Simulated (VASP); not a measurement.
## Hf6TaO16 (a cell with a defect): single point with PBE

System: Hf6TaO16 (a cell with a defect).

```
Hf Ta O
1.0
    -3.60477    3.60477    5.26471
     3.60477   -3.60477    5.26471
     3.60477    3.60477   -5.26471
Hf Ta O
6 1 16
Direct
  0.01532 0.95937 0.47010
  0.49948 0.97693 0.98071
  0.96688 0.95235 0.94379
  0.04273 0.49319 0.52921
  0.48280 0.98683 0.43993
  0.49502 0.44616 0.97034
  0.50385 0.47574 0.47179
  0.12810 0.31057 0.69323
  0.10886 0.86936 0.23565
  0.52524 0.31461 0.17302
  0.64850 0.78960 0.82296
  0.42077 0.08371 0.72800
  0.46614 0.67104 0.31624
  0.88949 0.18763 0.19674
  0.84479 0.60538 0.65006
  0.23763 0.53826 0.42327
  0.14475 0.89706 0.74812
  0.57141 0.39011 0.71238
  0.70153 0.03029 0.33847
  0.32049 0.13241 0.23580
  0.35657 0.68489 0.91029
  0.80940 0.06969 0.74344
  0.81676 0.63543 0.26576
```

```json
{
 "Program": "VASP 6.6.1",
 "Task": "single point",
 "Functional": "PBE",
 "Potentials or basis": "VASP PAW PBE potentials, release 64 (Hf_pv, Ta_pv, O)",
 "Cutoff": "520 eV",
 "k mesh": "1 × 1 × 1",
 "Occupations": "fermi-dirac, width 0.01 eV",
 "Spin": "no spin polarisation"
}
```

```yaml
Largest_force: 0.287 eV/Å
```

Forces in eV/Å, atoms in the order of the input:
```
Hf   0.025  0.011 -0.027
Hf   0.027 -0.019 -0.017
Hf   0.029 -0.034 -0.064
Hf   0.010  0.034 -0.009
Hf   0.011  0.036  0.011
Hf  -0.001  0.005 -0.036
Ta  -0.051  0.041  0.058
O   -0.099  0.033  0.077
O    0.081 -0.006  0.044
O   -0.223 -0.077  0.089
O    0.180  0.026  0.079
O    0.027 -0.007  0.009
O    0.049 -0.074  0.140
O   -0.001  0.048  0.050
O    0.001  0.104  0.196
O    0.162 -0.122 -0.204
O   -0.016 -0.004  0.042
O    0.050  0.089 -0.208
O   -0.048 -0.041 -0.026
O   -0.108  0.018 -0.147
O   -0.062 -0.021  0.043
O   -0.063  0.009 -0.102
O    0.020 -0.049  0.004
```

Levels at points of the mesh, in eV from the Fermi level:
```tsv
k point	band 83	band 84	band 85	band 86	band 87	band 88
(0.00, 0.00, 0.00)	-0.57	-0.44	-0.29	3.34	3.63	4.31
```

It took 69 s on 1 thread of Intel Xeon 8481C, on a shared host, peak memory 0.41 GiB.

Caveat: the k points lie up to 1.06 Å⁻¹ apart, too coarse for converged energies, forces and pressures; the cell carries a net charge on a neutralising background, which shifts energy and pressure; the cell is charged against a uniform background, so pressure and absolute levels hang on convention; spin-orbit coupling is left out, which moves the levels of the heavy elements.
